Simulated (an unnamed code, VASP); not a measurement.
**IrO2 in VASP and in the unnamed code**

INCAR

```
SYSTEM = IrO2
ALGO     = Normal         ! electronic algorithm
EDIFF    = 1E-8           ! SCF threshold, eV
ENCUT    = 520            ! plane-wave cutoff, eV
GGA      = PS             ! functional
GGA_COMPAT= .FALSE.      
ISIF     = 2              ! what is computed and relaxed
ISMEAR   = -1             ! smearing method
LASPH    = .TRUE.         ! aspherical terms in the spheres
LCHARG   = .FALSE.        ! write CHGCAR
LEFG     = .TRUE.       
LREAL    = .FALSE.        ! projectors in reciprocal space
LWAVE    = .FALSE.        ! write WAVECAR
NBANDS   = 30             ! bands
NELM     = 120            ! most SCF steps
PREC     = Accurate       ! precision mode
SIGMA    = 0.05           ! smearing width, eV
```

KPOINTS

```
k-points
0
G
  8 8 11
  0 0 0
```

Contents of POSCAR:

```
IrO2
1.0
    4.4688044593      0.0000000000      0.0000000000
    0.0000000000      4.4688044593      0.0000000000
    0.0000000000      0.0000000000      3.1248852698
Ir O
2 4
Direct
    0.0000000000      0.0000000000      0.0000000000
    0.5000000000      0.5000000000      0.5000000000
    0.3110000000      0.3110000000      0.0000000000
    0.1890000000      0.8110000000      0.5000000000
    0.6890000000      0.6890000000      0.0000000000
    0.8110000000      0.1890000000      0.5000000000
```

Input for the unnamed code:

```yaml
crystal:
  lattice:
    - [4.4688044593, 0.0, 0.0]
    - [0.0, 4.4688044593, 0.0]
    - [0.0, 0.0, 3.1248852698]
  atoms:
    - { symbol: Ir, position: [0.0, 0.0, 0.0] }
    - { symbol: Ir, position: [0.5, 0.5, 0.5] }
    - { symbol: O, position: [0.311, 0.311, 0.0] }
    - { symbol: O, position: [0.189, 0.811, 0.5] }
    - { symbol: O, position: [0.689, 0.689, 0.0] }
    - { symbol: O, position: [0.811, 0.189, 0.5] }
kpoints:
  mp_grid: { grid: [8, 8, 11] }
scf:
  occupations: { method: fermi_dirac, width: 0.05 }
hamiltonian:
  xc: pbesol
  pseudopotentials: { kind: all_electron, datasets: crystal }
output:
  forces: true
  stress: true
  eigenvalues: true
  efg: { contact_densities: true }
```

Change from the starting cell: volume scaled by 0.98, crystal datasets.

Alike in both runs: task electric field gradients; functional PBEsol; k mesh 8 × 8 × 11; occupations fermi-dirac, width 0.05 eV; no spin polarisation.

```csv
,VASP,unnamed code
version,VASP 6.6.1,unnamed code
potentials or method,"VASP PAW PBE potentials, release 64 (Ir, O), cutoff 520 eV","all-electron PAW with datasets made for the crystal, scalar-relativistic"
```

```csv
,VASP,unnamed code,unnamed code less VASP
pressure (GPa),7.6,4.4,-3.13
"traceless stress, the component that is largest in VASP (GPa)",6.99,5.95,-1.036
rms of the force components (eV/Å),0.317,0.299,-0.0179
size of Vzz on the site where it differs most (V/Å²),254.0,158.4,-95.63
```

VASP's potentials were made for PBE, not for PBEsol. Atom by atom the forces differ by 0.018 eV/Å (rms over components). The unnamed code ran all-electron here, and VASP with PAW potentials.

Spin-orbit coupling is off throughout.

Time and hardware:

|  | VASP | unnamed code |
| --- | --- | --- |
| wall time | not given | 40 s |
| run on | 1 core | 2 threads |
| processor | Intel Xeon 8259CL | Intel Xeon 6975P-C (Granite Rapids) |
| launch command | `mpirun -np 1 vasp_std > vasp.out` | `dft run input.yaml --threads 2 --pin off --max-ram 8192MiB --backend cpu --events-out ev --progress --plain --runs-dir out` |

Each run was timed once on a shared host, so it is rough. A time includes anything else that the run computed. The unnamed code was a development build.
